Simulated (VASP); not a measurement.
# Fe (P6/mmm) in VASP: further runs

Fe is run at these levels: LDA; tasks: single point, relaxation of cell and atoms.

All numbers are computed with VASP 6.6.1; they aren't measurements. Logs are shortened: lines on timing, memory, paths and dates and some standing lists are left out, and cuts for length are marked.

**1. The cell of the first run**

The structure is hexagonal, space group P6/mmm (No. 191). Conventional cell: a = 3.773 Å, b = 3.773 Å, c = 2.371 Å, α = 90.00°, β = 90.00°, γ = 120.00°. Within 3.1 Å of Fe (site symmetry 6/mmm) lie 14 Fe at 2.37 to 2.48 Å. Fe (site symmetry -6m2) has 11 Fe at 2.18 to 2.48 Å within 2.9 Å.

This isn't the form of Fe at room conditions, which is bcc.

**2. Single point, LDA**

File INCAR:

```
PREC = Accurate
ENCUT = 520
EDIFF = 1E-7
ISMEAR = -1
SIGMA = 0.1
LREAL = False
LASPH = True
NELM = 60
ALGO = Normal
ISIF = 2
LWAVE = False
LCHARG = False
GGA = CA
NBANDS = 19
```

File KPOINTS:

```
regular mesh
0
Gamma
  9 9 13
```

File POSCAR:

```
Fe
1.0
    3.7734675286      0.0000000000      0.0000000000
   -1.8867337643      3.2679187401      0.0000000000
    0.0000000000      0.0000000000      2.3711840522
Fe
3
Direct
    0.0000000000      0.0000000000      0.0000000000
    0.3333333333      0.6666666667      0.5000000000
    0.6666666667      0.3333333333      0.5000000000
```

Potentials or basis: VASP PAW LDA potentials, release 64 (Fe).

Run with:

```console
> cat potpaw_LDA.64/Fe/POTCAR > POTCAR
> mpirun -np 1 vasp_std > vasp.out
```

OUTCAR:

```text
PREC = Accurate
   ENCUT = 520
   EDIFF = 1E-7
   ISMEAR = -1
   LREAL = False
   LASPH = True
   NELM = 60
   ISIF = 2
   GGA = CA

 ion  position               nearest neighbor table
   1  0.000  0.000  0.000-   2 2.48   3 2.48   2 2.48   3 2.48   2 2.48   2 2.48   3 2.48   3 2.48
                             3 2.48   3 2.48   2 2.48   2 2.48
   2  0.333  0.667  0.500-   3 2.18   3 2.18   3 2.18   1 2.48   1 2.48   1 2.48   1 2.48   1 2.48
                             1 2.48
   3  0.667  0.333  0.500-   2 2.18   2 2.18   2 2.18   1 2.48   1 2.48   1 2.48   1 2.48   1 2.48
                             1 2.48

  LATTYP: Found a hexagonal cell.
 ALAT       =     3.7734675286
 C/A-ratio  =     0.6283833196

  Lattice vectors:

 A1 = (   3.7734675286,   0.0000000000,   0.0000000000)
 A2 = (  -1.8867337643,   3.2679187401,   0.0000000000)
 A3 = (   0.0000000000,   0.0000000000,   2.3711840522)

Analysis of symmetry for initial positions (statically):
=====================================================================
 Subroutine PRICEL returns:
 Original cell was already a primitive cell.

 Routine SETGRP: Setting up the symmetry group for a
 hexagonal supercell.

 Subroutine GETGRP returns: Found 24 space group operations
 (whereof 24 operations were pure point group operations)
 out of a pool of 24 trial point group operations.

The static configuration has the point symmetry D_6h.

Analysis of symmetry for dynamics (positions and initial velocities):
=====================================================================
 Subroutine PRICEL returns:
 Original cell was already a primitive cell.

 Routine SETGRP: Setting up the symmetry group for a
 hexagonal supercell.

 Subroutine GETGRP returns: Found 24 space group operations
 (whereof 24 operations were pure point group operations)
 out of a pool of 24 trial point group operations.

The dynamic configuration has the point symmetry D_6h.

 Subroutine INISYM returns: Found 24 space group operations
 (whereof 24 operations are pure point group operations),
 and found     1 'primitive' translations

----------------------------------------------------------------------------------------

                                     Primitive cell

  volume of cell :      29.2400

  direct lattice vectors                    reciprocal lattice vectors
[... 87 lines left out ...]
   ENCUT  =  520.0 eV  38.22 Ry    6.18 a.u.   7.02  7.02  4.41*2*pi/ulx,y,z
   NELM   =     60;   NELMIN=  2; NELMDL= -5     # of ELM steps
   EDIFF  = 0.1E-06   stopping-criterion for ELM
   LREAL  =      F    real-space projection
   EDIFFG = 0.1E-05   stopping-criterion for IOM
   NSW    =      0    number of steps for IOM
   IBRION =     -1    ionic relax: 0-MD 1-quasi-New 2-CG
   NFREE  =      0    steps in history (QN), initial steepest desc. (CG)
   ISIF   =      2    stress and relaxation
   ISYM   =      2    0-nonsym 1-usesym 2-fastsym
   POTIM  = 0.5000    time-step for ionic-motion
   TEBEG  =    0.0;   TEEND  =   0.0 temperature during run
   PSTRESS=    0.0 pullay stress
   NELECT =      24.0000    total number of electrons
   NUPDOWN=      -1.0000    fix difference up-down
   EMIN   =  10.00;   EMAX   =-10.00  energy-range for DOS
   EFERMI =   0.00;   METHOD = LEGACY
   ISMEAR =    -1;   SIGMA  =   0.10  broadening in eV -4-tet -1-fermi 0-gaus
   EFERMI_NEDOS =   21; number of points for ismear=-14 and -15
   IALGO  =     38    algorithm
   IMIX   =      4    mixing-type and parameters
     AMIX     =   0.40;   BMIX     =  1.00
     AMIX_MAG =   1.60;   BMIX_MAG =  1.00
  volume/ion in A,a.u.               =       9.75        65.77
  Fermi-wavevector in a.u.,A,eV,Ry     =   1.532803  2.896577 31.966664  2.349484
  Thomas-Fermi vector in A             =   2.639958
   LORBIT       =      0    0 simple, 1 ext, 2 COOP (PROOUT), +10 PAW based schemes
   GGA     = CA    functional components
   LHFCALC =     F    Hartree Fock is set to
   AEXX    =    0.0000 exact exchange contribution
   IVDW    =     0    specifies the selected vdW correction
   LEPSILON=     F    determine dielectric tensor
   LRPA    =     F    only Hartree local field effects (RPA)
 non-spin polarized calculation
  energy-cutoff  :      520.00
  volume of cell :       29.24
 maximum number of plane-waves:       801
 NGX is ok and might be reduce to    28
   NGX = 13   NGY = 13   NGZ =  9

 number of electron      24.0000010 magnetization

 Free energy of the ion-electron system (eV)
  ---------------------------------------------------
  ext. energy  EPLUGINS =         0.00000000
  ---------------------------------------------------
  free energy    TOTEN  =       -27.75773433 eV

  energy without entropy =      -27.59163183  energy(sigma->0) =      -27.67468308

 E-fermi :   7.4345     XC(G=0): -14.3202

 val. band max:        7.4327239246   @ k =   0.2222   0.1111   0.2308
 cond. band min:       7.4411928210   @ k =   0.4444   0.0000   0.3077
 fundamental gap:      0.0084688963
 Fermi energy:         7.4344765006

 k-point     1 :       0.0000    0.0000    0.0000
  band No.  band energies     occupation
      1      -1.8103      2.00000
      2       2.6245      2.00000
      3       4.3623      2.00000
      4       4.3623      2.00000
      5       4.3857      2.00000
      6       4.3857      2.00000
[... 505 lines left out ...]
      6       4.8512      2.00000
[... 11 lines left out ...]
     18       8.4333      0.00009
     19      21.6167      0.00000

 [... further k-points ...]

------------------------ aborting loop because EDIFF is reached ----------------------------------------

  FORCE on cell =-STRESS in cart. coord.  units (eV):
  Direction    XX          YY          ZZ          XY          YZ          ZX
  --------------------------------------------------------------------------------------
  -------------------------------------------------------------------------------------
  Total       -0.1031866     -0.1031866     -0.0519630      0.0000000     -0.0000000      0.0000000
  in kB       -5.6540146     -5.6540146     -2.8472615      0.0000000     -0.0000000      0.0000000
  external PRESSURE =      -4.7184302 kB  Pullay stress =       0.0000000 kB

 VOLUME and BASIS-vectors are now :
 -----------------------------------------------------------------------------
  energy-cutoff  :      520.00
  volume of cell :       29.24
      direct lattice vectors                 reciprocal lattice vectors
     3.773467529  0.000000000  0.000000000     0.265008243  0.153002580  0.000000000
    -1.886733764  3.267918740  0.000000000     0.000000000  0.306005161  0.000000000
     0.000000000  0.000000000  2.371184052     0.000000000  0.000000000  0.421730232

 POSITION                                       TOTAL-FORCE (eV/Angst)
 -----------------------------------------------------------------------------------
      0.00000      0.00000      0.00000         0.000000      0.000000      0.000000
     -0.00000      2.17861      1.18559        -0.000000      0.000000      0.000000
      1.88673      1.08931      1.18559         0.000000     -0.000000     -0.000000
 -----------------------------------------------------------------------------------
    total drift:                               -0.000000      0.000000     -0.000000

  FREE ENERGIE OF THE ION-ELECTRON SYSTEM (eV)
  ---------------------------------------------------
  free  energy   TOTEN  =       -27.7577343291 eV

  energy  without entropy=      -27.5916318277  energy(sigma->0) =      -27.67468308
```

stdout:

```text
POSCAR found type information on POSCAR Fe
 POSCAR found :  1 types and       3 ions
 scaLAPACK will be used
 LDA part: xc-table for (Slater(with rela. corr.)+CA(PZ))
 , standard interpolation
 POSCAR, INCAR and KPOINTS ok, starting setup
 FFT: planning ... GRIDC
 FFT: planning ... GRID_SOFT
 FFT: planning ... GRID
 WAVECAR not read
 entering main loop
```

Wall time 65 s (1 thread of Intel Xeon 8259CL, shared host); peak memory 0.15 GiB.

What came out:

```yaml
Free_energy: -27.7577 eV
Pressure: -0.5 GPa
Band_gap_on_the_k_mesh: zero (bands 12 and 13 overlap by 1.56 eV)
```

Caveat: the run has no spin polarisation. Spin polarisation is off, so any magnetic state and its effect on volume and gap are missing.

**3. Relaxation of cell and atoms, LDA**

This run uses another cell than the first one, of 11.78 Å³/atom.

File INCAR:

```
ALGO = Normal ; EDIFF = 1E-6
EDIFFG = -0.01 ; ENCUT = 600
IBRION = 2 ; ISIF = 3
ISMEAR = -1 ; LASPH = True
LCHARG = False ; LREAL = False
LWAVE = False ; NELM = 100
NSW = 80 ; PREC = Accurate
SIGMA = 0.1
```

File KPOINTS:

```
k-points
0
Gamma
  9 9 13
```

File POSCAR:

```
Fe
1.0
    4.0524593180      0.0000000000      0.0000000000
   -2.0262296590      3.5095327172      0.0000000000
    0.0000000000      0.0000000000      2.4841575619
Fe
3
Direct
    0.0000000000      0.0000000000      0.0000000000
    0.3333333333      0.6666666667      0.5000000000
    0.6666666667      0.3333333333      0.5000000000
```

Potentials or basis: VASP PAW LDA potentials, release 64 (Fe).

Run with:

```console
> cat potpaw_LDA.64/Fe/POTCAR > POTCAR
> mpirun -np 1 vasp_std > vasp.out
```

It took 7.3 min on 1 thread of Intel Xeon 8259CL, shared host; peak memory 0.18 GiB.

It converged, with:

| Item | Value |
| --- | --- |
| Free energy | -27.7598 eV |
| Relaxed volume | 9.73 Å³/atom |
| Relaxed cell | a = 3.771 Å, b = 3.771 Å, c = 2.370 Å, α = 90.00°, β = 90.00°, γ = 120.00° |
| Space group after relaxing (to 0.1 Å) | P6/mmm (No. 191) |
| Pressure after relaxing | 0.0 GPa |
| Band gap on the k mesh | zero (bands 12 and 13 overlap by 1.57 eV) |

Stress tensor (GPa, compression positive):
```
-0.04  0.00  0.00
 0.00 -0.04  0.00
 0.00  0.00  0.04
```

Final structure:
```
Fe
1.0
     3.77108    0.00000    0.00000
    -1.88554    3.26586    0.00000
     0.00000    0.00000    2.37044
Fe
3
Direct
  0.00000 0.00000 0.00000
  0.33333 0.66667 0.50000
  0.66667 0.33333 0.50000
```

Levels at points of the mesh, in eV from the Fermi level:
| k point | band 8 | band 9 | band 10 | band 11 | band 12 | band 13 | band 14 | band 15 | band 16 |
| --- | --- | --- | --- | --- | --- | --- | --- | --- | --- |
| (0.00, 0.00, 0.00) | -1.95 | -1.47 | -1.47 | -0.97 | -0.97 | -0.87 | -0.87 | 1.05 | 1.05 |

Caveat: the volume moved by over 15 % at a fixed basis, so the end points are rough; the run has no spin polarisation. Spin polarisation is off, so any magnetic state and its effect on volume and gap are missing.
